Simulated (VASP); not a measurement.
Write the native input for VASP 6.6.1 that does the following.

```yaml
Task: single point
Functional: LDA
Potentials_or_basis: VASP PAW LDA potentials, release 64 (Al, P)
Cutoff: 400 eV
k_mesh: 9 × 9 × 1
Occupations: gaussian, width 0.02 eV
Spin: no spin polarisation
Dipole_correction: yes
Further_INCAR_settings: ALGO = Normal; EDIFF = 1e-06; NBANDS = 11; NELMDL = -8
```

The structure of AlP lies in POSCAR:

```
AlP
1.0
    3.7140000000      0.0000000000      0.0000000000
   -1.8570000000      3.2164183497      0.0000000000
    0.0000000000      0.0000000000     28.0000000000
Al P
1 1
Direct
    0.3333333333      0.6666666667      0.5000000000
    0.6666666667      0.3333333333      0.5000000000
```

One way to write it, as run:

INCAR

```
SYSTEM = AlP
PREC = Accurate ; ENCUT = 400
EDIFF = 1E-6 ; ISMEAR = 0
SIGMA = 0.02 ; LREAL = .FALSE.
LASPH = .TRUE. ; NELM = 120
ALGO = Normal ; ISIF = 2
LWAVE = .FALSE. ; LCHARG = .FALSE.
LDIPOL = .TRUE. ; IDIPOL = 3
DIPOL = 0.5 0.5 0.500 ; NBANDS = 11
GGA_COMPAT = .FALSE. ; NELMDL = -8
```

KPOINTS

```
regular mesh
0
G
  9 9 1
  0 0 0
```

Potentials or basis: VASP PAW LDA potentials, release 64 (Al, P).

Run with:

```bash
$ cat potpaw_LDA.64/Al/POTCAR potpaw_LDA.64/P/POTCAR > POTCAR
$ mpirun -np 1 vasp_std > vasp.out
```

It gave:

* Band gap on the k mesh: 2.65 eV (least direct gap 2.76 eV)

Wall time 34 s on 1 thread of Intel Xeon 8481C, on a shared host, peak memory 0.25 GiB.
